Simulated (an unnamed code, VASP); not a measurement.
**Two plane-wave programs on MgW**

```
CELL_PARAMETERS angstrom
4.46967 0.00690 0.04136
0.00835 5.51903 0.10380
0.07055 0.09027 4.79298
ATOMIC_POSITIONS crystal
W 0.06109 0.23095 0.29502
W 0.04660 0.83265 0.84774
Mg 0.53594 0.64678 0.28292
Mg 0.55750 0.30063 0.77668
```

Alike in both runs: task single point; functional PBE; k mesh 4 × 3 × 4; no spin polarisation.

|  | VASP | unnamed code |
| --- | --- | --- |
| version | VASP 6.6.1 | unnamed code |
| potentials or method | VASP PAW PBE potentials, release 64 (W_sv, Mg) | PAW plane waves |
| plane-wave cutoff (eV) | 520 | 420 |
| occupations | fermi-dirac, width 0.1 eV | fermi-dirac |
| valence electrons in the cell | 32 | 48 |

|  | VASP | unnamed code | unnamed code less VASP |
| --- | --- | --- | --- |
| pressure (GPa) | -20.5 | -20.4 | +0.08 |
| traceless stress, the component that is largest in VASP (GPa) | 4.56 | 4.57 | +0.005 |
| rms of the force components (eV/Å) | 1.017 | 1.020 | +0.0032 |

Atom by atom the forces differ by 0.004 eV/Å (rms over components). VASP's potentials hold 32 valence electrons a cell and the unnamed code's 48, so a difference there can come from the potentials and not from the codes.

The k mesh is coarse, so the values compare programs but aren't converged. Neither program's run includes spin-orbit coupling.
